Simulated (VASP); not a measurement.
Al2VN3:

```
CELL_PARAMETERS angstrom
3.29605 0.00000 0.00000
-1.64803 2.85447 0.00000
0.00000 0.00000 8.07365
ATOMIC_POSITIONS crystal
Al 0.33333 0.66667 0.33333
Al 0.66667 0.33333 0.66667
V 0.00000 0.00000 0.00000
N 0.33333 0.66667 0.83333
N 0.66667 0.33333 0.16667
N 0.00000 0.00000 0.50000
```

| Quantity | Value |
| --- | --- |
| Program | VASP 6.6.1 |
| Task | relaxation of cell and atoms |
| Functional | PBE |
| Potentials or basis | VASP PAW PBE potentials, release 64 (Al, V_sv, N) |
| Cutoff | 600 eV |
| k mesh | 6 × 6 × 2 |
| Occupations | gaussian, width 0.1 eV |
| Spin | collinear spin, ferromagnetic start |
| Starting moments | [0.0, 0.0, 2.0, 0.0, 0.0, 0.0] μB |

At the start: pressure -42.7 GPa; volume 12.66 Å³/atom.

Task: How do energy, volume and symmetry change on relaxing?

Result: Over 8 steps the energy falls by 797.2 meV/atom and the volume is 8.53 Å³/atom (-32.6 %); space group P-3m1 (No. 164, to 0.1 Å) before and after; moment 0.00 μB per cell.

The path:
```csv
step,energy change (eV),largest force (eV/Å),pressure (GPa),volume (Å³)
1,0.0000,0.5792,-42.69,75.96
2,-3.7218,1.9404,51.04,44.58
3,-4.6492,1.4765,-1.44,51.64
4,-4.6516,1.4997,0.78,51.21
5,-4.7629,0.8217,1.83,50.81
6,-4.7644,0.7499,1.65,50.85
7,-4.7778,0.3774,-1.46,51.37
8,-4.7831,0.0120,-0.43,51.19
```

Final structure:
```xyz
6
Lattice="2.8604 0.0000 0.0000 -1.4302 2.4772 0.0000 0.0000 0.0000 7.2248" Properties=species:S:1:pos:R:3 pbc="T T T"
Al    0.0000    1.6514    2.4322
Al    1.4302    0.8257    4.7926
V     0.0000    0.0000    0.0000
N     0.0000    1.6514    5.9317
N     1.4302    0.8257    1.2931
N     0.0000    0.0000    3.6124
```

Caveat: the k points lie up to 0.43 Å⁻¹ apart in the final cell, too coarse for converged energies and pressures of a metal; the volume moved by over 15 % at a fixed basis, so the end points are rough; the moments typed at the start vanished in this run.

Cost: the PBE cell relaxation behind this (6 atoms in its input) needed 11 min on one MPI rank of virtual AMD Turin. Launch command: `mpirun -np 1 vasp_std > vasp.out`. The host was shared with other jobs, which can slow a run.
